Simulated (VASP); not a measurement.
Wanted: the native input for a VASP 6.6.1 run.

| Quantity | Value |
| --- | --- |
| Task | single point |
| Functional | PBE |
| Dispersion | D3(BJ) |
| Potentials or basis | VASP PAW PBE potentials, release 64 (Sn_d, O) |
| Cutoff | 520 eV |
| k mesh | 7 × 7 × 1 |
| Occupations | gaussian, width 0.05 eV |
| Spin | no spin polarisation |
| Dipole correction | yes |
| Further INCAR settings | ALGO = Normal; EDIFF = 1e-06; NBANDS = 50; NELMDL = -8 |

The structure of SnO lies in POSCAR:

```
SnO
1.0
    3.8201715376      0.0000000000      0.0000000000
    0.0000000000      3.8201715376      0.0000000000
    0.0000000000      0.0000000000     22.2260699824
Sn O
4 4
Direct
    0.5000000000      0.0000000000      0.2024649434
    0.0000000000      0.5000000000      0.3087831091
    0.3750000000      0.8750000000      0.5202464943
    0.8750000000      0.3750000000      0.6265646600
    0.0000000000      0.0000000000      0.2556240262
    0.5000000000      0.5000000000      0.2556240262
    0.8750000000      0.8750000000      0.5734055772
    0.3750000000      0.3750000000      0.5734055772
```

This cell differs from its parent crystal: layers slid over each other.

These files were run (other wordings do the same):

INCAR

```
SYSTEM = SnO
PREC     = Accurate       ! precision mode
ENCUT    = 520            ! plane-wave cutoff, eV
EDIFF    = 1E-6           ! SCF threshold, eV
ISMEAR   = 0              ! smearing method
SIGMA    = 0.05           ! smearing width, eV
LREAL    = .False.        ! projectors in reciprocal space
LASPH    = .True.         ! aspherical terms in the spheres
NELM     = 120            ! most SCF steps
ALGO     = Normal         ! electronic algorithm
ISIF     = 2              ! what is computed and relaxed
LWAVE    = .False.        ! write WAVECAR
LCHARG   = .True.         ! write CHGCAR
LDIPOL   = .True.       
IDIPOL   = 3            
DIPOL    = 0.5 0.5 0.415
GGA      = PE             ! functional
IVDW     = 12             ! dispersion correction
LELF     = .True.         ! ELF
LVHAR    = .True.       
LVACPOTAV= .True.       
NBANDS   = 50             ! bands
GGA_COMPAT= .False.      
NELMDL   = -8
```

KPOINTS

```
Automatic mesh
0
Gamma
  7 7 1
  0 0 0
```

Potentials or basis: VASP PAW PBE potentials, release 64 (Sn_d, O).

Command:

```console
$ cat potpaw_PBE.64/Sn_d/POTCAR potpaw_PBE.64/O/POTCAR > POTCAR
$ mpirun -np 1 vasp_std > vasp.out
```

Results of the run:

```
Largest force              : 0.160 eV/Å
Band gap on the k mesh     : 2.66 eV (least direct gap 2.68 eV)
Dispersion energy per atom : -0.150 eV
```

Caveat: the cell differs from its parent crystal (layers slid over each other); spin-orbit coupling is left out, which moves the levels of the heavy elements.

Wall time 7.7 min on 1 thread of Oxide Virtual Turin-like Processor (shared host), peak memory 0.42 GiB.
